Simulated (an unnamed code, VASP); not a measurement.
## MgO in VASP and in the unnamed code

File INCAR:

```
PREC     = Accurate       # precision mode
ENCUT    = 840            # plane-wave cutoff, eV
EDIFF    = 1E-6           # SCF threshold, eV
ISMEAR   = -1             # smearing method
SIGMA    = 0.02           # smearing width, eV
LREAL    = False          # projectors in reciprocal space
LASPH    = True           # aspherical terms in the spheres
NELM     = 120            # most SCF steps
ALGO     = Normal         # electronic algorithm
ISIF     = 2              # what is computed and relaxed
LWAVE    = False          # write WAVECAR
LCHARG   = False          # write CHGCAR
GGA      = CA             # functional
NBANDS   = 15             # bands
GGA_COMPAT= False
```

File KPOINTS:

```
Automatic mesh
0
Gamma
  8 8 8
```

POSCAR

```
MgO
1.0
    0.0000000000      2.1061000000      2.1061000000
    2.1061000000      0.0000000000      2.1061000000
    2.1061000000      2.1061000000      0.0000000000
Mg O
1 1
Direct
    0.0000000000      0.0000000000      0.0000000000
    0.5000000000      0.5000000000      0.5000000000
```

Input for the unnamed code:

```yaml
crystal:
  lattice:
    - [0.0, 2.1061, 2.1061]
    - [2.1061, 0.0, 2.1061]
    - [2.1061, 2.1061, 0.0]
  atoms:
    - { symbol: Mg, position: [0.0, 0.0, 0.0] }
    - { symbol: O, position: [0.5, 0.5, 0.5] }
hamiltonian:
  xc: lda
  pseudopotentials: { kind: paw }
basis:
  ecutwfc: 420
kpoints:
  mp_grid: { grid: [8, 8, 8] }
scf:
  occupations: { method: fermi_dirac, width: 0.02 }
  lower_state_search: "off"
  algorithm: density_mixing
  max_iter: 60
  mixing: { algorithm: broyden, ndim: 8, beta: 0.7, preconditioner: none }
output:
  forces: true
  stress: true
```

Alike in both runs: task single point; functional LDA; k mesh 8 × 8 × 8; occupations fermi-dirac, width 0.02 eV; no spin polarisation.

|  | VASP | unnamed code |
| --- | --- | --- |
| version | VASP 6.6.1 | unnamed code |
| potentials or method | VASP PAW LDA potentials, release 64 (Mg_sv, O) | PAW, plane waves, scalar-relativistic |
| plane-wave cutoff (eV) | 840 | 420 |
| valence electrons in the cell | 16 | 16 |

|  | VASP | unnamed code | unnamed code less VASP |
| --- | --- | --- | --- |
| pressure (GPa) | -5.6 | -6.1 | -0.52 |

LDA's correlation is that of Perdew and Zunger in VASP and of Perdew and Wang (1992) in the unnamed code.
